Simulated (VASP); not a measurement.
# SiW2 (P4/nmm) in VASP: further runs, part 2 of 2

VASP 6.6.1.

## 3. Single point, PBE

This run uses another cell than the first one, of 14.93 Å³/atom.

Input file INCAR:

```
SYSTEM = SiW2
PREC = Accurate
ENCUT = 500
EDIFF = 1E-6
ISMEAR = 0
SIGMA = 0.2
LREAL = .FALSE.
LASPH = .TRUE.
NELM = 120
ALGO = Normal
ISIF = 2
LWAVE = .FALSE.
LCHARG = .FALSE.
GGA = PE
NBANDS = 41
GGA_COMPAT = .FALSE.
```

Input file KPOINTS:

```
regular mesh
0
G
  5 5 2
  0 0 0
```

Input file POSCAR:

```
SiW2
1.0
    3.2042585620      0.0000000000      0.0000000000
    0.0000000000      3.2042585620      0.0000000000
    0.0000000000      0.0000000000      8.7223142941
Si W
2 4
Direct
    0.0000000000      0.5000000000      0.9193460114
    0.5000000000      0.0000000000      0.0806539886
    0.0000000000      0.5000000000      0.5880380034
    0.5000000000      0.0000000000      0.4119619966
    0.5000000000      0.0000000000      0.7740774548
    0.0000000000      0.5000000000      0.2259225452
```

Potentials or basis: VASP PAW PBE potentials, release 64 (Si, W_sv).

Launch:

```console
$ cat potpaw_PBE.64/Si/POTCAR potpaw_PBE.64/W_sv/POTCAR > POTCAR
$ mpirun -np 1 vasp_std > vasp.out
```

OUTCAR:

```text
SYSTEM = SiW2
   PREC = Accurate
   ENCUT = 500
   EDIFF = 1E-6
   ISMEAR = 0
   LREAL = .FALSE.
   LASPH = .TRUE.
   NELM = 120
   ISIF = 2
   GGA = PE

 ion  position               nearest neighbor table
   1  0.000  0.500  0.919-   5 2.60   5 2.60   5 2.60   5 2.60   2 2.67   2 2.67   2 2.67   2 2.67
                             6 2.67   3 2.89
   2  0.500  0.000  0.081-   6 2.60   6 2.60   6 2.60   6 2.60   1 2.67   1 2.67   1 2.67   1 2.67
                             5 2.67   4 2.89
   3  0.000  0.500  0.588-   4 2.74   4 2.74   4 2.74   4 2.74   5 2.79   5 2.79   5 2.79   5 2.79
                             1 2.89   6 3.16
   4  0.500  0.000  0.412-   3 2.74   3 2.74   3 2.74   3 2.74   6 2.79   6 2.79   6 2.79   6 2.79
                             2 2.89   5 3.16
   5  0.500  0.000  0.774-   1 2.60   1 2.60   1 2.60   1 2.60   2 2.67   3 2.79   3 2.79   3 2.79
                             3 2.79   4 3.16
   6  0.000  0.500  0.226-   2 2.60   2 2.60   2 2.60   2 2.60   1 2.67   4 2.79   4 2.79   4 2.79
                             4 2.79   3 3.16

  LATTYP: Found a simple tetragonal cell.
 ALAT       =     3.2042585620
 C/A-ratio  =     2.7221006437

  Lattice vectors:

 A1 = (   3.2042585620,   0.0000000000,   0.0000000000)
[... 180 lines left out ...]
 Fermi energy:        11.3225282365

 k-point     1 :       0.0000    0.0000    0.0000
  band No.  band energies     occupation
      1     -62.8996      2.00000
      2     -62.7829      2.00000
      3     -62.5289      2.00000
      4     -62.5273      2.00000
      5     -27.3314      2.00000
      6     -27.2543      2.00000
[... 517 lines left out ...]
     40      15.1648      0.00000
     41      15.1726      0.00000

------------------------ aborting loop because EDIFF is reached ----------------------------------------

  FORCE on cell =-STRESS in cart. coord.  units (eV):
  Direction    XX          YY          ZZ          XY          YZ          ZX
  --------------------------------------------------------------------------------------
  -------------------------------------------------------------------------------------
  Total        0.1316026      0.1316026     -0.1164844      0.0000000      0.0000000      0.0000000
  in kB        2.3544436      2.3544436     -2.0839710      0.0000000      0.0000000      0.0000000
  external PRESSURE =       0.8749721 kB  Pullay stress =       0.0000000 kB

 VOLUME and BASIS-vectors are now :
 -----------------------------------------------------------------------------
  energy-cutoff  :      500.00
  volume of cell :       89.55
      direct lattice vectors                 reciprocal lattice vectors
     3.204258562  0.000000000  0.000000000     0.312084678  0.000000000  0.000000000
     0.000000000  3.204258562  0.000000000     0.000000000  0.312084678  0.000000000
     0.000000000  0.000000000  8.722314294     0.000000000  0.000000000  0.114648471

 POSITION                                       TOTAL-FORCE (eV/Angst)
 -----------------------------------------------------------------------------------
      0.00000      1.60213      8.01882         0.000000     -0.000000      0.055452
      1.60213      0.00000      0.70349         0.000000      0.000000     -0.055452
      0.00000      1.60213      5.12905         0.000000      0.000000      0.043484
      1.60213      0.00000      3.59326        -0.000000      0.000000     -0.043484
      1.60213      0.00000      6.75175         0.000000     -0.000000      0.032261
      0.00000      1.60213      1.97057         0.000000      0.000000     -0.032261
 -----------------------------------------------------------------------------------
    total drift:                                0.000000      0.000000      0.000000

  FREE ENERGIE OF THE ION-ELECTRON SYSTEM (eV)
  ---------------------------------------------------
  free  energy   TOTEN  =       -63.6495780556 eV

  energy  without entropy=      -63.6147790399  energy(sigma->0) =      -63.63217855
```

OSZICAR:

```text
N       E                     dE             d eps       ncg     rms          rms(c)
DAV:   1     0.769863267142E+03    0.76986E+03   -0.35768E+04   984   0.170E+03
DAV:   2    -0.210733964252E+02   -0.79094E+03   -0.76598E+03  1008   0.540E+02
DAV:   3    -0.653354825573E+02   -0.44262E+02   -0.41956E+02  1183   0.119E+02
DAV:   4    -0.666727149784E+02   -0.13372E+01   -0.12897E+01  1215   0.184E+01
DAV:   5    -0.667002813622E+02   -0.27566E-01   -0.27515E-01  1160   0.278E+00    0.428E+01
DAV:   6    -0.641581349919E+02    0.25421E+01   -0.75964E+00  1240   0.167E+01    0.166E+01
DAV:   7    -0.638380212311E+02    0.32011E+00   -0.27736E+00  1179   0.122E+01    0.335E+00
DAV:   8    -0.636747427673E+02    0.16328E+00   -0.75030E-01  1213   0.927E+00    0.154E+00
DAV:   9    -0.636534618660E+02    0.21281E-01   -0.93312E-02  1243   0.254E+00    0.990E-01
DAV:  10    -0.636500003827E+02    0.34615E-02   -0.20784E-02  1134   0.104E+00    0.303E-01
DAV:  11    -0.636495758683E+02    0.42451E-03   -0.19019E-03  1142   0.351E-01    0.119E-01
DAV:  12    -0.636495910666E+02   -0.15198E-04   -0.46465E-04  1184   0.162E-01    0.533E-02
DAV:  13    -0.636495798387E+02    0.11228E-04   -0.60454E-05  1214   0.663E-02    0.131E-02
DAV:  14    -0.636495779961E+02    0.18426E-05   -0.72021E-06  1197   0.209E-02    0.918E-03
DAV:  15    -0.636495780556E+02   -0.59530E-07   -0.12741E-06   702   0.828E-03
   1 F= -.63649578E+02 E0= -.63632179E+02  d E =-.347990E-01
```

It took 33 s on 1 thread of Intel Xeon (Emerald Rapids), shared host; peak memory 0.19 GiB.

What came out:

```yaml
Free_energy: -63.6496 eV
Pressure: 0.1 GPa
Largest_force: 0.055 eV/Å
Band_gap_on_the_k_mesh: zero (bands 32 and 33 overlap by 0.31 eV)
```

Forces on the atoms (eV/Å):
```
Si   0.000  0.000  0.055
Si   0.000  0.000 -0.055
W    0.000  0.000  0.043
W    0.000  0.000 -0.043
W    0.000  0.000  0.032
W    0.000  0.000 -0.032
```

Stress tensor (GPa, compression positive):
```
 0.24  0.00  0.00
 0.00  0.24  0.00
 0.00  0.00 -0.21
```

Caveat: the k points lie up to 0.39 Å⁻¹ apart; spin-orbit coupling is left out, which moves the levels of the heavy elements.

## 4. Single point, PBE

This run uses another cell than the first one, of 15.35 Å³/atom.

Input file INCAR:

```
SYSTEM = SiW2
ALGO = Normal ; EDIFF = 1E-6
ENCUT = 500 ; GGA = PE
GGA_COMPAT = .False. ; ISIF = 2
ISMEAR = 0 ; LASPH = .True.
LCHARG = .False. ; LREAL = .False.
LWAVE = .False. ; NBANDS = 41
NELM = 120 ; PREC = Accurate
SIGMA = 0.2
```

Input file KPOINTS:

```
k-points
0
Gamma
  5 5 3
  0 0 0
```

Input file POSCAR:

```
SiW2
1.0
    3.6872385077      0.0000000000      0.0000000000
    0.0000000000      3.6872385077      0.0000000000
    0.0000000000      0.0000000000      6.7731667259
Si W
2 4
Direct
    0.0000000000      0.5000000000      0.7131305509
    0.5000000000      0.0000000000      0.2868694491
    0.0000000000      0.5000000000      0.3404003820
    0.5000000000      0.0000000000      0.6595996180
    0.0000000000      0.0000000000      0.0000000000
    0.5000000000      0.5000000000      0.0000000000
```

Potentials or basis: VASP PAW PBE potentials, release 64 (Si, W_sv).

Launch:

```console
$ cat potpaw_PBE.64/Si/POTCAR potpaw_PBE.64/W_sv/POTCAR > POTCAR
$ mpirun -np 1 vasp_std > vasp.out
```

OUTCAR:

```text
SYSTEM = SiW2
   EDIFF = 1E-6
   ENCUT = 500
   GGA = PE
   ISIF = 2
   ISMEAR = 0
   LASPH = .True.
   LREAL = .False.
   NELM = 120
   PREC = Accurate

 ion  position               nearest neighbor table
   1  0.000  0.500  0.713-   3 2.52   4 2.63   4 2.63   4 2.63   4 2.63   5 2.68   6 2.68   6 2.68
                             5 2.68
   2  0.500  0.000  0.287-   4 2.52   3 2.63   3 2.63   3 2.63   3 2.63   6 2.68   6 2.68   5 2.68
                             5 2.68
   3  0.000  0.500  0.340-   1 2.52   2 2.63   2 2.63   2 2.63   2 2.63   5 2.95   6 2.95   6 2.95
                             5 2.95   4 3.39   4 3.39   4 3.39   4 3.39
   4  0.500  0.000  0.660-   2 2.52   1 2.63   1 2.63   1 2.63   1 2.63   6 2.95   6 2.95   5 2.95
                             5 2.95   3 3.39   3 3.39   3 3.39   3 3.39
   5  0.000  0.000  0.000-   6 2.61   6 2.61   6 2.61   6 2.61   2 2.68   2 2.68   1 2.68   1 2.68
                             4 2.95   4 2.95   3 2.95   3 2.95
   6  0.500  0.500  0.000-   5 2.61   5 2.61   5 2.61   5 2.61   2 2.68   1 2.68   1 2.68   2 2.68
                             4 2.95   3 2.95   4 2.95   3 2.95

  LATTYP: Found a simple tetragonal cell.
 ALAT       =     3.6872385077
 C/A-ratio  =     1.8369212384

  Lattice vectors:

 A1 = (   3.6872385077,   0.0000000000,   0.0000000000)
 A2 = (   0.0000000000,   3.6872385077,   0.0000000000)
 A3 = (   0.0000000000,   0.0000000000,   6.7731667259)

Analysis of symmetry for initial positions (statically):
=====================================================================
 Subroutine PRICEL returns:
 Original cell was already a primitive cell.

 Routine SETGRP: Setting up the symmetry group for a
 simple tetragonal supercell.

 Subroutine GETGRP returns: Found 16 space group operations
 (whereof  8 operations were pure point group operations)
 out of a pool of 16 trial point group operations.

The static configuration has the point symmetry D_2d.
 The point group associated with its full space group is D_4h.

Analysis of symmetry for dynamics (positions and initial velocities):
=====================================================================
 Subroutine PRICEL returns:
 Original cell was already a primitive cell.

 Routine SETGRP: Setting up the symmetry group for a
 simple tetragonal supercell.

 Subroutine GETGRP returns: Found 16 space group operations
 (whereof  8 operations were pure point group operations)
 out of a pool of 16 trial point group operations.

The dynamic configuration has the point symmetry D_2d.
 The point group associated with its full space group is D_4h.

 Subroutine INISYM returns: Found 16 space group operations
 (whereof  8 operations are pure point group operations),
 and found     1 'primitive' translations

----------------------------------------------------------------------------------------

                                     Primitive cell

  volume of cell :      92.0861

  direct lattice vectors                    reciprocal lattice vectors
     3.687238508  0.000000000  0.000000000     0.271205673  0.000000000  0.000000000
     0.000000000  3.687238508  0.000000000     0.000000000  0.271205673  0.000000000
     0.000000000  0.000000000  6.773166726     0.000000000  0.000000000  0.147641427

  length of vectors
     3.687238508  3.687238508  6.773166726     0.271205673  0.271205673  0.147641427
[... 41 lines left out ...]

 Found     12 irreducible k-points:

 Following reciprocal coordinates:
            Coordinates               Weight
  0.000000  0.000000  0.000000      1.000000
  0.200000  0.000000  0.000000      4.000000
  0.400000  0.000000  0.000000      4.000000
  0.200000  0.200000  0.000000      4.000000
  0.400000  0.200000  0.000000      8.000000
  0.400000  0.400000  0.000000      4.000000
  0.000000  0.000000  0.333333      2.000000
  0.200000  0.000000  0.333333      8.000000
  0.400000  0.000000  0.333333      8.000000
  0.200000  0.200000  0.333333      8.000000
  0.400000  0.200000  0.333333     16.000000
  0.400000  0.400000  0.333333      8.000000
   k-points           NKPTS =     12   k-points in BZ     NKDIM =     12   number of bands    NBANDS=     41
   number of dos      NEDOS =    301   number of ions     NIONS =      6
   total plane-waves  NPLWV =  39200
   dimension x,y,z NGX =    28 NGY =   28 NGZ =   50
   dimension x,y,z NGXF=    56 NGYF=   56 NGZF=  100
   ions per type =               2   4
   NGX,Y,Z   is equivalent  to a cutoff of  12.62, 12.62, 12.27 a.u.
   NGXF,Y,Z  is equivalent  to a cutoff of  25.25, 25.25, 24.54 a.u.
 SYSTEM =  SiW2
   PREC   = accura    normal or accurate (medium, high low for compatibility)
   ISTART =      0    job   : 0-new  1-cont  2-samecut
   ICHARG =      2    charge: 1-file 2-atom 10-const
   ISPIN  =      1    spin polarized calculation?
   LNONCOLLINEAR =      F non collinear calculations
   LSORBIT =      F    spin-orbit coupling
   LASPH  =      T    aspherical Exc in radial PAW
   ENCUT  =  500.0 eV  36.75 Ry    6.06 a.u.   6.72  6.72 12.35*2*pi/ulx,y,z
   NELM   =    120;   NELMIN=  2; NELMDL= -5     # of ELM steps
   EDIFF  = 0.1E-05   stopping-criterion for ELM
   LREAL  =      F    real-space projection
[... 7 lines left out ...]
   TEBEG  =    0.0;   TEEND  =   0.0 temperature during run
   PSTRESS=    0.0 pullay stress
   NELECT =      64.0000    total number of electrons
   NUPDOWN=      -1.0000    fix difference up-down
   EMIN   =  10.00;   EMAX   =-10.00  energy-range for DOS
   EFERMI =   0.00;   METHOD = LEGACY
   ISMEAR =     0;   SIGMA  =   0.20  broadening in eV -4-tet -1-fermi 0-gaus
   EFERMI_NEDOS =   21; number of points for ismear=-14 and -15
   IALGO  =     38    algorithm
   IMIX   =      4    mixing-type and parameters
     AMIX     =   0.40;   BMIX     =  1.00
     AMIX_MAG =   1.60;   BMIX_MAG =  1.00
  volume/ion in A,a.u.               =      15.35       103.57
  Fermi-wavevector in a.u.,A,eV,Ry     =   1.450118  2.740326 28.610914  2.102843
  Thomas-Fermi vector in A             =   2.567767
   LORBIT       =      0    0 simple, 1 ext, 2 COOP (PROOUT), +10 PAW based schemes
   GGA     = PE    functional components
   LHFCALC =     F    Hartree Fock is set to
   AEXX    =    0.0000 exact exchange contribution
   IVDW    =     0    specifies the selected vdW correction
   LEPSILON=     F    determine dielectric tensor
   LRPA    =     F    only Hartree local field effects (RPA)
 non-spin polarized calculation
 Gauss-broadening in eV      SIGMA  =   0.20
  energy-cutoff  :      500.00
  volume of cell :       92.09
 maximum number of plane-waves:      2361
 NGX is ok and might be reduce to    28
   NGX = 13   NGY = 13   NGZ = 25

 number of electron      64.0000001 magnetization

 Free energy of the ion-electron system (eV)
  ---------------------------------------------------
  ext. energy  EPLUGINS =         0.00000000
  ---------------------------------------------------
  free energy    TOTEN  =       -62.09829757 eV

  energy without entropy =      -62.02725839  energy(sigma->0) =      -62.06277798

 E-fermi :  11.0157     XC(G=0): -12.8308

 val. band max:       10.9555586838   @ k =   0.4000   0.4000   0.3333
 cond. band min:      11.0214605471   @ k =   0.0000   0.0000   0.3333
 fundamental gap:      0.0659018633
 Fermi energy:        11.0156748235

 k-point     1 :       0.0000    0.0000    0.0000
  band No.  band energies     occupation
      1     -63.2178      2.00000
      2     -63.1923      2.00000
      3     -63.1718      2.00000
      4     -62.9733      2.00000
      5     -27.9958      2.00000
      6     -27.9958      2.00000
[... 517 lines left out ...]
     40      14.2447      0.00000
     41      14.2816      0.00000

------------------------ aborting loop because EDIFF is reached ----------------------------------------

  FORCE on cell =-STRESS in cart. coord.  units (eV):
  Direction    XX          YY          ZZ          XY          YZ          ZX
  --------------------------------------------------------------------------------------
  -------------------------------------------------------------------------------------
  Total        0.3029893      0.3029893     -0.0082093      0.0000000      0.0000000      0.0000000
  in kB        5.2716149      5.2716149     -0.1428316      0.0000000      0.0000000      0.0000000
  external PRESSURE =       3.4667994 kB  Pullay stress =       0.0000000 kB

 VOLUME and BASIS-vectors are now :
 -----------------------------------------------------------------------------
  energy-cutoff  :      500.00
  volume of cell :       92.09
      direct lattice vectors                 reciprocal lattice vectors
     3.687238508  0.000000000  0.000000000     0.271205673  0.000000000  0.000000000
     0.000000000  3.687238508  0.000000000     0.000000000  0.271205673  0.000000000
     0.000000000  0.000000000  6.773166726     0.000000000  0.000000000  0.147641427

 POSITION                                       TOTAL-FORCE (eV/Angst)
 -----------------------------------------------------------------------------------
      0.00000      1.84362      4.83015         0.000000      0.000000     -0.041009
      1.84362      0.00000      1.94301         0.000000     -0.000000      0.041009
      0.00000      1.84362      2.30559        -0.000000      0.000000      0.068812
      1.84362      0.00000      4.46758         0.000000      0.000000     -0.068812
      0.00000      0.00000      0.00000        -0.000000      0.000000      0.000000
      1.84362      1.84362      0.00000         0.000000     -0.000000      0.000000
 -----------------------------------------------------------------------------------
    total drift:                                0.000000      0.000000      0.000000

  FREE ENERGIE OF THE ION-ELECTRON SYSTEM (eV)
  ---------------------------------------------------
  free  energy   TOTEN  =       -62.0982975729 eV

  energy  without entropy=      -62.0272583883  energy(sigma->0) =      -62.06277798
```

Run time: 43 s. Hardware: 1 thread of Intel Xeon 8481C, shared host; peak memory 0.2 GiB.

Results:

```
Free energy            : -62.0983 eV
Pressure               : 0.3 GPa
Largest force          : 0.069 eV/Å
Band gap on the k mesh : zero (bands 32 and 33 overlap by 0.65 eV)
```

Forces on the atoms (eV/Å):
```
Si   0.000  0.000 -0.041
Si   0.000  0.000  0.041
W    0.000  0.000  0.069
W    0.000  0.000 -0.069
W    0.000  0.000  0.000
W    0.000  0.000  0.000
```

Levels at points of the mesh, in eV from the Fermi level:
```
           k point  band 30  band 31  band 32  band 33  band 34  band 35
(0.00, 0.00, 0.00)    -0.91    -0.69    -0.69    -0.22    -0.17     1.84
```

Caveat: spin-orbit coupling is left out, which moves the levels of the heavy elements.

## 5. The runs side by side

| task | cell | k mesh | cutoff (eV) | smearing | gap on the mesh (eV) | pressure (GPa) | largest force (eV/Å) |
| --- | --- | --- | --- | --- | --- | --- | --- |
| relaxation of shape and atoms at fixed volume | relaxed from a = 3.264, b = 3.264, c = 8.903 Å, 6 atoms, atomic positions A | 10 × 10 × 4 | 600 | gaussian 0.1 eV | none | -13.1 | - |
| single point | a = 3.204, b = 3.204, c = 8.722 Å, 6 atoms, atomic positions B | 5 × 5 × 2 | 500 | gaussian 0.2 eV | none | 0.1 | 0.06 |
| single point | a = 3.687, b = 3.687, c = 6.773 Å, 6 atoms, atomic positions C | 5 × 5 × 3 | 500 | gaussian 0.2 eV | none | 0.3 | 0.07 |

Alike in all rows: level PBE; potentials or basis VASP PAW PBE potentials, release 64 (Si, W_sv); no spin polarisation.

Caveats: some runs use coarse meshes; spin-orbit coupling is left out, which moves the levels of the heavy elements.

Total energies depend on the potentials used, so only differences within one code and one set of settings carry meaning.

The gap in the log of VASP goes by the Fermi energy; the results here count the filled bands.